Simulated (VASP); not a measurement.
Here is a VASP 6.6.1 calculation.

INCAR

```
ALGO = Normal
EDIFF = 1E-6
ENCUT = 520
GGA = PE
GGA_COMPAT = False
ISIF = 2
ISMEAR = 0
LASPH = True
LCHARG = True
LELF = True
LREAL = False
LVHAR = True
LWAVE = False
NBANDS = 50
NELECT = 72.0
NELM = 120
PREC = Accurate
SIGMA = 0.02
```

Contents of KPOINTS:

```
k-points
0
Gamma
  2 2 2
```

Contents of POSCAR:

```
Si16F
1.0
    0.0000000000      5.4300000000      5.4300000000
    5.4300000000      0.0000000000      5.4300000000
    5.4300000000      5.4300000000      0.0000000000
Si F
16 1
Direct
    0.0037723757      0.0034125230      0.0048276243
    0.1289149171      0.1261154696      0.1299114180
    0.0037594843      0.0034473297      0.5028478821
    0.1286755064      0.1291475138      0.6285331492
    0.0028253223      0.5043728361      0.0037908840
    0.1288994475      0.6304793738      0.1298674033
    0.0037651934      0.5054390424      0.5028020258
    0.1288995396      0.6305054328      0.6255420810
    0.5018601289      0.0034468692      0.0047599448
    0.6274519337      0.1290979742      0.1298379374
    0.5026299263      0.0044949355      0.5037927256
    0.6274147330      0.1290191529      0.6284237569
    0.5018391344      0.5054115101      0.0047345304
    0.6245876611      0.6304773481      0.1298670350
    0.5018575506      0.5053523941      0.5028428177
    0.6274355433      0.6305349908      0.6284086556
    0.7529828729      0.2543755064      0.7538163904
```

Potentials or basis: VASP PAW PBE potentials, release 64 (Si, F).

Command:

```console
$ cat potpaw_PBE.64/Si/POTCAR potpaw_PBE.64/F/POTCAR > POTCAR
$ mpirun -np 1 vasp_std > vasp.out
```

Task: Estimate the largest force.

Result: 0.003 eV/Å.

Forces on the atoms (eV/Å):
```
Si   0.000  0.000  0.000
Si   0.000  0.000  0.001
Si   0.000 -0.001 -0.001
Si  -0.003  0.001  0.002
Si   0.000  0.000  0.000
Si   0.000  0.000  0.000
Si   0.001  0.000  0.000
Si  -0.001  0.000  0.001
Si  -0.001  0.000  0.000
Si   0.001  0.001 -0.002
Si  -0.001  0.002  0.000
Si   0.000 -0.001  0.000
Si   0.000  0.000  0.000
Si   0.002  0.000 -0.001
Si  -0.001  0.000  0.001
Si   0.001 -0.002  0.001
F    0.000 -0.001 -0.001
```

Caveat: the k points lie up to 0.50 Å⁻¹ apart; the cell carries a net charge on a neutralising background, which shifts energy and pressure.

The PBE single point behind this (17 atoms in its input) needed 4.2 min on one MPI rank of Intel Xeon (Emerald Rapids). The host was shared, so the time is rough.
